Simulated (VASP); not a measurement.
# Na (Im-3m) in VASP: a series of runs

Runs on Na. Level: LDA. Tasks: single point.

Program: VASP 6.6.1. These are calculated values, not measurements. Logs are shortened: lines on timing, memory, paths and dates and some standing lists are left out, and cuts for length are marked.

## Step 1: The cell of the first run

Symmetry: Im-3m, No. 229, cubic system. The conventional cell has a = 4.051 Å, b = 4.051 Å, c = 4.051 Å, α = 90.00°, β = 90.00°, γ = 90.00°. Na (site symmetry m-3m) has 14 Na at 3.51 to 4.05 Å within 4.6 Å.

## Step 2: Single point, LDA

Contents of INCAR:

```
SYSTEM = Na
ALGO     = Normal         ! electronic algorithm
EDIFF    = 1E-6           ! SCF threshold, eV
ENCUT    = 500            ! plane-wave cutoff, eV
GGA_COMPAT= .FALSE.      
ISIF     = 2              ! what is computed and relaxed
ISMEAR   = 0              ! smearing method
LASPH    = .TRUE.         ! aspherical terms in the spheres
LCHARG   = .FALSE.        ! write CHGCAR
LREAL    = .FALSE.        ! projectors in reciprocal space
LWAVE    = .FALSE.        ! write WAVECAR
NBANDS   = 10             ! bands
NELM     = 120            ! most SCF steps
PREC     = Accurate       ! precision mode
SIGMA    = 0.1            ! smearing width, eV
```

Contents of KPOINTS:

```
k-points
0
G
  14 14 14
  0 0 0
```

Contents of POSCAR:

```
Na
1.0
   -2.0253084759      2.0253084759      2.0253084759
    2.0253084759     -2.0253084759      2.0253084759
    2.0253084759      2.0253084759     -2.0253084759
Na
1
Direct
    0.0000000000      0.0000000000      0.0000000000
```

Potentials or basis: VASP PAW LDA potentials, release 64 (Na_pv).

Started as:

```bash
cat potpaw_LDA.64/Na_pv/POTCAR > POTCAR
mpirun -np 1 vasp_std > vasp.out
```

OUTCAR:

```text
SYSTEM = Na
   EDIFF = 1E-6
   ENCUT = 500
   ISIF = 2
   ISMEAR = 0
   LASPH = .TRUE.
   LREAL = .FALSE.
   NELM = 120
   PREC = Accurate

 ion  position               nearest neighbor table
   1  0.000  0.000  0.000-

  LATTYP: Found a body centered cubic cell.
 ALAT       =     4.0506169518

  Lattice vectors:

 A1 = (  -2.0253084759,   2.0253084759,   2.0253084759)
 A2 = (   2.0253084759,  -2.0253084759,   2.0253084759)
 A3 = (   2.0253084759,   2.0253084759,  -2.0253084759)

Analysis of symmetry for initial positions (statically):
=====================================================================
 Subroutine PRICEL returns:
 Original cell was already a primitive cell.

 Routine SETGRP: Setting up the symmetry group for a
 body centered cubic supercell.

 Subroutine GETGRP returns: Found 48 space group operations
 (whereof 48 operations were pure point group operations)
 out of a pool of 48 trial point group operations.

The static configuration has the point symmetry O_h .

Analysis of symmetry for dynamics (positions and initial velocities):
=====================================================================
 Subroutine PRICEL returns:
 Original cell was already a primitive cell.

 Routine SETGRP: Setting up the symmetry group for a
 body centered cubic supercell.

 Subroutine GETGRP returns: Found 48 space group operations
 (whereof 48 operations were pure point group operations)
 out of a pool of 48 trial point group operations.

The dynamic configuration has the point symmetry O_h .

 Subroutine INISYM returns: Found 48 space group operations
 (whereof 48 operations are pure point group operations),
 and found     1 'primitive' translations

----------------------------------------------------------------------------------------

                                     Primitive cell

  volume of cell :      33.2302

  direct lattice vectors                    reciprocal lattice vectors
    -2.025308476  2.025308476  2.025308476     0.000000000  0.246875973  0.246875973
     2.025308476 -2.025308476  2.025308476     0.246875973  0.000000000  0.246875973
     2.025308476  2.025308476 -2.025308476     0.246875973  0.246875973  0.000000000

  length of vectors
     3.507937181  3.507937181  3.507937181     0.349135349  0.349135349  0.349135349

  position of ions in fractional coordinates (direct lattice)
     0.000000000  0.000000000  0.000000000

  ion indices of the primitive-cell ions
   primitive index   ion index
                 1           1

----------------------------------------------------------------------------------------

 KPOINTS: k-points

Automatic generation of k-mesh.
 Grid dimensions read from file:
 generate k-points for:   14   14   14

 Generating k-lattice:

  Cartesian coordinates                     Fractional coordinates (reciprocal lattice)
     0.000000000  0.017633998  0.017633998     0.071428571  0.000000000  0.000000000
     0.017633998  0.000000000  0.017633998     0.000000000  0.071428571  0.000000000
     0.017633998  0.017633998  0.000000000     0.000000000  0.000000000  0.071428571

  Length of vectors
     0.024938239  0.024938239  0.024938239

  Shift w.r.t. Gamma in fractional coordinates (k-lattice)
     0.000000000  0.000000000  0.000000000

 Subroutine IBZKPT returns following result:
 ===========================================

 Found    104 irreducible k-points:

 Following reciprocal coordinates:
            Coordinates               Weight
  0.000000  0.000000  0.000000      1.000000
  0.071429  0.000000  0.000000     12.000000
  0.142857  0.000000  0.000000     12.000000
  0.214286  0.000000  0.000000     12.000000
  0.285714  0.000000  0.000000     12.000000
  0.357143  0.000000  0.000000     12.000000
[... 16 lines left out ...]
  0.285714  0.285714  0.000000     24.000000
  0.357143  0.285714  0.000000     24.000000
 [... further k-points ...]
   k-points           NKPTS =    104   k-points in BZ     NKDIM =    104   number of bands    NBANDS=     10
   number of dos      NEDOS =    301   number of ions     NIONS =      1
   total plane-waves  NPLWV =  21952
   dimension x,y,z NGX =    28 NGY =   28 NGZ =   28
   dimension x,y,z NGXF=    56 NGYF=   56 NGZF=   56
   ions per type =               1
   NGX,Y,Z   is equivalent  to a cutoff of  13.27, 13.27, 13.27 a.u.
   NGXF,Y,Z  is equivalent  to a cutoff of  26.54, 26.54, 26.54 a.u.
 SYSTEM =  Na
   PREC   = accura    normal or accurate (medium, high low for compatibility)
   ISTART =      0    job   : 0-new  1-cont  2-samecut
   ICHARG =      2    charge: 1-file 2-atom 10-const
   ISPIN  =      1    spin polarized calculation?
   LNONCOLLINEAR =      F non collinear calculations
   LSORBIT =      F    spin-orbit coupling
   LASPH  =      T    aspherical Exc in radial PAW
   ENCUT  =  500.0 eV  36.75 Ry    6.06 a.u.   6.40  6.40  6.40*2*pi/ulx,y,z
   NELM   =    120;   NELMIN=  2; NELMDL= -5     # of ELM steps
   EDIFF  = 0.1E-05   stopping-criterion for ELM
   LREAL  =      F    real-space projection
   EDIFFG = 0.1E-04   stopping-criterion for IOM
   NSW    =      0    number of steps for IOM
   IBRION =     -1    ionic relax: 0-MD 1-quasi-New 2-CG
   NFREE  =      0    steps in history (QN), initial steepest desc. (CG)
   ISIF   =      2    stress and relaxation
   ISYM   =      2    0-nonsym 1-usesym 2-fastsym
   POTIM  = 0.5000    time-step for ionic-motion
   TEBEG  =    0.0;   TEEND  =   0.0 temperature during run
   PSTRESS=    0.0 pullay stress
   NELECT =       7.0000    total number of electrons
   NUPDOWN=      -1.0000    fix difference up-down
   EMIN   =  10.00;   EMAX   =-10.00  energy-range for DOS
   EFERMI =   0.00;   METHOD = LEGACY
   ISMEAR =     0;   SIGMA  =   0.10  broadening in eV -4-tet -1-fermi 0-gaus
   EFERMI_NEDOS =   21; number of points for ismear=-14 and -15
   IALGO  =     38    algorithm
   IMIX   =      4    mixing-type and parameters
     AMIX     =   0.40;   BMIX     =  1.00
     AMIX_MAG =   1.60;   BMIX_MAG =  1.00
  volume/ion in A,a.u.               =      33.23       224.25
  Fermi-wavevector in a.u.,A,eV,Ry     =   0.974084  1.840752 12.909742  0.948839
  Thomas-Fermi vector in A             =   2.104515
   LORBIT       =      0    0 simple, 1 ext, 2 COOP (PROOUT), +10 PAW based schemes
   GGA     = CA    functional components
   LHFCALC =     F    Hartree Fock is set to
   AEXX    =    0.0000 exact exchange contribution
   IVDW    =     0    specifies the selected vdW correction
   LEPSILON=     F    determine dielectric tensor
   LRPA    =     F    only Hartree local field effects (RPA)
 non-spin polarized calculation
 Gauss-broadening in eV      SIGMA  =   0.10
  energy-cutoff  :      500.00
  volume of cell :       33.23
 maximum number of plane-waves:       887
 NGX is ok and might be reduce to    28

 number of electron       7.0000009 magnetization

 Free energy of the ion-electron system (eV)
  ---------------------------------------------------
  ext. energy  EPLUGINS =         0.00000000
  ---------------------------------------------------
  free energy    TOTEN  =        -1.45527663 eV

  energy without entropy =       -1.45235324  energy(sigma->0) =       -1.45381494

 E-fermi :   0.4544     XC(G=0):  -7.0424

 val. band max:        0.4265231963   @ k =  -0.3571   0.4286   0.1429
 cond. band min:       0.5131627386   @ k =   0.3571   0.0714   0.0714
 fundamental gap:      0.0866395423
 Fermi energy:         0.4543957647

 k-point     1 :       0.0000    0.0000    0.0000
  band No.  band energies     occupation
      1     -24.3805      2.00000
      2     -24.3805      2.00000
      3     -24.3805      2.00000
      4      -3.0387      2.00000
      5      12.8344      0.00000
      6      12.8344      0.00000
      7      12.8344      0.00000
      8      14.0111      0.00000
      9      14.0111      0.00000
     10      14.7205      0.00000

 k-point     2 :       0.0714    0.0000    0.0000
  band No.  band energies     occupation
      1     -24.3831      2.00000
      2     -24.3813      2.00000
      3     -24.3804      2.00000
      4      -2.9415      2.00000
      5      11.6532      0.00000
      6      12.2584      0.00000
      7      12.5042      0.00000
      8      13.2786      0.00000
      9      13.4417      0.00000
     10      15.0492      0.00000

 k-point     3 :       0.1429    0.0000    0.0000
  band No.  band energies     occupation
      1     -24.3906      2.00000
      2     -24.3838      2.00000
      3     -24.3804      2.00000
      4      -2.6511      2.00000
      5       9.6889      0.00000
      6      11.3698      0.00000
      7      11.9011      0.00000
      8      12.4095      0.00000
      9      13.1598      0.00000
     10      15.1220      0.00000

 k-point     4 :       0.2143    0.0000    0.0000
  band No.  band energies     occupation
      1     -24.4014      2.00000
      2     -24.3874      2.00000
      3     -24.3804      2.00000
      4      -2.1714      2.00000
      5       7.7834      0.00000
      6      10.5805      0.00000
      7      11.3310      0.00000
      8      11.6849      0.00000
      9      12.7493      0.00000
     10      15.4561      0.00000

 k-point     5 :       0.2857    0.0000    0.0000
  band No.  band energies     occupation
      1     -24.4133      2.00000
      2     -24.3913      2.00000
      3     -24.3804      2.00000
      4      -1.5080      2.00000
      5       6.0067      0.00000
      6       9.9517      0.00000
      7      10.8695      0.00000
      8      11.1208      0.00000
      9      12.2963      0.00000
     10      16.0582      0.00000

 k-point     6 :       0.3571    0.0000    0.0000
  band No.  band energies     occupation
      1     -24.4240      2.00000
      2     -24.3949      2.00000
      3     -24.3804      2.00000
      4      -0.6686      2.00000
      5       4.3738      0.00000
      6       9.4980      0.00000
      7      10.5356      0.00000
      8      10.7188      0.00000
      9      11.9127      0.00000
     10      16.6368      0.00000
[... 183 lines left out ...]
 k-point    21 :       0.2857    0.2143   -0.0000
  band No.  band energies     occupation
      1     -24.4247      2.00000
      2     -24.4022      2.00000
      3     -24.3857      2.00000
      4       0.4254      1.31873
      5       4.1138      0.00000
      6       5.5995      0.00000
      7       9.3813      0.00000
      8      12.7030      0.00000
      9      14.2198      0.00000
     10      16.3263      0.00000

 k-point    22 :       0.3571    0.2143    0.0000
  band No.  band energies     occupation
      1     -24.4262      2.00000
      2     -24.4058      2.00000
      3     -24.3859      2.00000
      4       1.4694      0.00000
      5       2.8066      0.00000
      6       5.3752      0.00000
      7       9.2120      0.00000
      8      12.6168      0.00000
      9      14.9592      0.00000
     10      15.8220      0.00000

 k-point    23 :       0.2857    0.2857    0.0000
  band No.  band energies     occupation
      1     -24.4232      2.00000
      2     -24.4088      2.00000
      3     -24.3867      2.00000
      4       1.3950      0.00000
      5       3.5727      0.00000
      6       4.4424      0.00000
      7       9.1235      0.00000
      8      13.3191      0.00000
      9      14.1945      0.00000
     10      16.2169      0.00000

 k-point    24 :       0.3571    0.2857    0.0000
  band No.  band energies     occupation
      1     -24.4211      2.00000
      2     -24.4128      2.00000
      3     -24.3870      2.00000
      4       2.2993      0.00000
      5       2.7436      0.00000
      6       4.1233      0.00000
      7       9.0371      0.00000
      8      13.5072      0.00000
      9      14.4528      0.00000
     10      15.6621      0.00000

 [... further k-points ...]
[... 5 lines left out ...]
  --------------------------------------------------------------------------------------
  -------------------------------------------------------------------------------------
  Total       -0.0071496     -0.0071496     -0.0071496     -0.0000000      0.0000000     -0.0000000
  in kB       -0.3447149     -0.3447149     -0.3447149     -0.0000000      0.0000000     -0.0000000
  external PRESSURE =      -0.3447149 kB  Pullay stress =       0.0000000 kB

 VOLUME and BASIS-vectors are now :
 -----------------------------------------------------------------------------
  energy-cutoff  :      500.00
  volume of cell :       33.23
      direct lattice vectors                 reciprocal lattice vectors
    -2.025308476  2.025308476  2.025308476     0.000000000  0.246875973  0.246875973
     2.025308476 -2.025308476  2.025308476     0.246875973  0.000000000  0.246875973
     2.025308476  2.025308476 -2.025308476     0.246875973  0.246875973  0.000000000

 POSITION                                       TOTAL-FORCE (eV/Angst)
 -----------------------------------------------------------------------------------
      0.00000      0.00000      0.00000         0.000000      0.000000      0.000000
 -----------------------------------------------------------------------------------
    total drift:                               -0.000000     -0.000000     -0.000000

  FREE ENERGIE OF THE ION-ELECTRON SYSTEM (eV)
  ---------------------------------------------------
  free  energy   TOTEN  =        -1.4552766320 eV

  energy  without entropy=       -1.4523532415  energy(sigma->0) =       -1.45381494
```

It took 20 s on 1 thread of Intel Xeon 8481C, shared host; peak memory 0.15 GiB.

What came out:

| Property | Result |
| --- | --- |
| Free energy | -1.4553 eV |
| Pressure | 0.0 GPa |
| Band gap on the k mesh | zero (an odd number of electrons rules out a gap without spin polarisation) |

## Step 3: Single point, LDA

This run uses another cell than the first one, of 37.26 Å³/atom.

Contents of INCAR:

```
ALGO = Normal ; EDIFF = 1E-6
ENCUT = 500 ; GGA_COMPAT = False
ISIF = 2 ; ISMEAR = 0
LASPH = True ; LCHARG = True
LELF = True ; LREAL = False
LVHAR = True ; LWAVE = False
NBANDS = 10 ; NELM = 120
PREC = Accurate ; SIGMA = 0.1
```

Contents of KPOINTS:

```
k-points
0
Gamma
  6 6 6
```

Contents of POSCAR:

```
Na
1.0
   -2.1040268000      2.1040268000      2.1040268000
    2.1040268000     -2.1040268000      2.1040268000
    2.1040268000      2.1040268000     -2.1040268000
Na
1
Direct
    0.0000000000      0.0000000000      0.0000000000
```

Potentials or basis: VASP PAW LDA potentials, release 64 (Na_pv).

Started as:

```bash
cat potpaw_LDA.64/Na_pv/POTCAR > POTCAR
mpirun -np 1 vasp_std > vasp.out
```

OUTCAR:

```text
EDIFF = 1E-6
   ENCUT = 500
   ISIF = 2
   ISMEAR = 0
   LASPH = True
   LREAL = False
   NELM = 120
   PREC = Accurate

 ion  position               nearest neighbor table
   1  0.000  0.000  0.000-

  LATTYP: Found a body centered cubic cell.
 ALAT       =     4.2080536000

  Lattice vectors:

 A1 = (  -2.1040268000,   2.1040268000,   2.1040268000)
 A2 = (   2.1040268000,  -2.1040268000,   2.1040268000)
 A3 = (   2.1040268000,   2.1040268000,  -2.1040268000)

Analysis of symmetry for initial positions (statically):
=====================================================================
 Subroutine PRICEL returns:
 Original cell was already a primitive cell.

 Routine SETGRP: Setting up the symmetry group for a
 body centered cubic supercell.

 Subroutine GETGRP returns: Found 48 space group operations
 (whereof 48 operations were pure point group operations)
 out of a pool of 48 trial point group operations.

The static configuration has the point symmetry O_h .

Analysis of symmetry for dynamics (positions and initial velocities):
=====================================================================
[... 154 lines left out ...]

 k-point     1 :       0.0000    0.0000    0.0000
  band No.  band energies     occupation
      1     -24.8031      2.00000
      2     -24.8031      2.00000
      3     -24.8031      2.00000
      4      -3.1256      2.00000
      5      11.7561      0.00000
      6      11.7561      0.00000
      7      11.7561      0.00000
      8      12.8529      0.00000
      9      12.8529      0.00000
     10      13.5036      0.00000
[... 183 lines left out ...]
 k-point    16 :       0.5000    0.5000    0.5000
  band No.  band energies     occupation
      1     -24.8290      2.00000
      2     -24.8290      2.00000
      3     -24.8290      2.00000
      4       4.7217      0.00000
      5       4.7217      0.00000
      6       4.9762      0.00000
      7       4.9762      0.00000
      8       4.9762      0.00000
      9       7.5796      0.00000
     10      19.3528      0.00000

------------------------ aborting loop because EDIFF is reached ----------------------------------------

  FORCE on cell =-STRESS in cart. coord.  units (eV):
  Direction    XX          YY          ZZ          XY          YZ          ZX
  --------------------------------------------------------------------------------------
  -------------------------------------------------------------------------------------
  Total       -0.1795011     -0.1795011     -0.1795011      0.0000000      0.0000000      0.0000000
  in kB       -7.7190508     -7.7190508     -7.7190508      0.0000000      0.0000000      0.0000000
  external PRESSURE =      -7.7190508 kB  Pullay stress =       0.0000000 kB

 VOLUME and BASIS-vectors are now :
 -----------------------------------------------------------------------------
  energy-cutoff  :      500.00
  volume of cell :       37.26
      direct lattice vectors                 reciprocal lattice vectors
    -2.104026800  2.104026800  2.104026800     0.000000000  0.237639559  0.237639559
     2.104026800 -2.104026800  2.104026800     0.237639559  0.000000000  0.237639559
     2.104026800  2.104026800 -2.104026800     0.237639559  0.237639559  0.000000000

 POSITION                                       TOTAL-FORCE (eV/Angst)
 -----------------------------------------------------------------------------------
      0.00000      0.00000      0.00000        -0.000000     -0.000000     -0.000000
 -----------------------------------------------------------------------------------
    total drift:                               -0.000000     -0.000000     -0.000000

  FREE ENERGIE OF THE ION-ELECTRON SYSTEM (eV)
  ---------------------------------------------------
  free  energy   TOTEN  =        -1.4123464908 eV

  energy  without entropy=       -1.3999631199  energy(sigma->0) =       -1.40615481
```

OSZICAR:

```text
N       E                     dE             d eps       ncg     rms          rms(c)
DAV:   1     0.258293620041E+02    0.25829E+02   -0.36909E+03   322   0.562E+02
DAV:   2    -0.880916361497E+00   -0.26710E+02   -0.26639E+02   336   0.136E+02
DAV:   3    -0.141024361107E+01   -0.52933E+00   -0.52915E+00   398   0.223E+01
DAV:   4    -0.141374822318E+01   -0.35046E-02   -0.35043E-02   378   0.171E+00
DAV:   5    -0.141379416538E+01   -0.45942E-04   -0.45942E-04   370   0.187E-01    0.198E-01
DAV:   6    -0.141284809236E+01    0.94607E-03   -0.77611E-04   378   0.358E-01    0.131E-01
DAV:   7    -0.141236149828E+01    0.48659E-03   -0.11944E-03   374   0.369E-01    0.209E-02
DAV:   8    -0.141234616579E+01    0.15332E-04   -0.90841E-05   394   0.153E-01    0.277E-03
DAV:   9    -0.141234649084E+01   -0.32506E-06   -0.33290E-07   250   0.555E-03
   1 F= -.14123465E+01 E0= -.14061548E+01  d E =-.123834E-01
```

stdout:

```text
POSCAR found type information on POSCAR Na
 POSCAR found :  1 types and       1 ions
 scaLAPACK will be used
 LDA part: xc-table for (Slater(with rela. corr.)+CA(PZ))
 , standard interpolation
 POSCAR, INCAR and KPOINTS ok, starting setup
 FFT: planning ... GRIDC
 FFT: planning ... GRID_SOFT
 FFT: planning ... GRID
 WAVECAR not read
 entering main loop
```

Run time: 3.9 s. Hardware: 1 thread of Intel Xeon 8481C, shared host; peak memory 0.13 GiB.

What came out:

```
Free energy            : -1.4123 eV
Pressure               : -0.8 GPa
Band gap on the k mesh : zero (an odd number of electrons rules out a gap without spin polarisation)
```

Levels at points of the mesh, in eV from the Fermi level:
| k point | band 1 | band 2 | band 3 | band 4 | band 5 | band 6 | band 7 | band 8 |
| --- | --- | --- | --- | --- | --- | --- | --- | --- |
| (0.00, 0.00, 0.00) | -24.98 | -24.98 | -24.98 | -3.30 | 11.58 | 11.58 | 11.58 | 12.68 |
| (0.50, 0.00, 0.00) | -25.01 | -24.99 | -24.98 | 0.75 | 1.15 | 8.15 | 8.96 | 9.20 |
| (0.50, 0.50, 0.50) | -25.00 | -25.00 | -25.00 | 4.55 | 4.55 | 4.80 | 4.80 | 4.80 |

The gap in the log of VASP goes by the Fermi energy; the results here count the filled bands.